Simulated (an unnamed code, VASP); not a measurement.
## InSb3: VASP beside the unnamed code

```
CELL_PARAMETERS angstrom
4.66379 0.00000 0.00000
0.00000 4.66379 0.00000
0.00000 0.00000 5.26542
ATOMIC_POSITIONS crystal
In 0.00000 0.00000 0.00000
Sb 0.50000 0.00000 0.50000
Sb 0.00000 0.50000 0.50000
Sb 0.50000 0.50000 0.00000
```

Alike in both runs: task single point; functional PBE; k mesh 10 × 10 × 10; occupations gaussian, width 0.15 eV; no spin polarisation.

|  | VASP | unnamed code |
| --- | --- | --- |
| version | VASP 6.6.1 | unnamed code |
| potentials or method | VASP PAW PBE potentials, release 64 (In_d, Sb) | scalar-relativistic, plane waves, PAW |
| plane-wave cutoff (eV) | 520 | 420 |
| valence electrons in the cell | 28 | 58 |

The unnamed code gave:

| Property | Result |
| --- | --- |
| gap on the k mesh at the Fermi level (eV) | none |
| pressure (GPa) | -1.2 |

Problem. What did VASP give for the same quantities?

Solution. gap on the k mesh at the Fermi level (eV): none; pressure (GPa): -1.3.

A gap of «none» marks a metal or a gap that the smearing closes. VASP's potentials hold 28 valence electrons a cell and the unnamed code's 58, so a difference there can come from the potentials and not from the codes.

Spin-orbit coupling is off throughout.

Cost of the runs:

- unnamed code: 24 s of wall time on 2 threads of an Arm Neoverse N1, started by `dft run input.yaml --threads 2 --pin off --max-ram 4096MiB --backend cpu --events-out ev --progress --plain --runs-dir out`.

Each run was timed once on a shared host, so it is rough. A run may also have computed things that aren't shown. The unnamed code was a development build. These times show the scale of the cost.
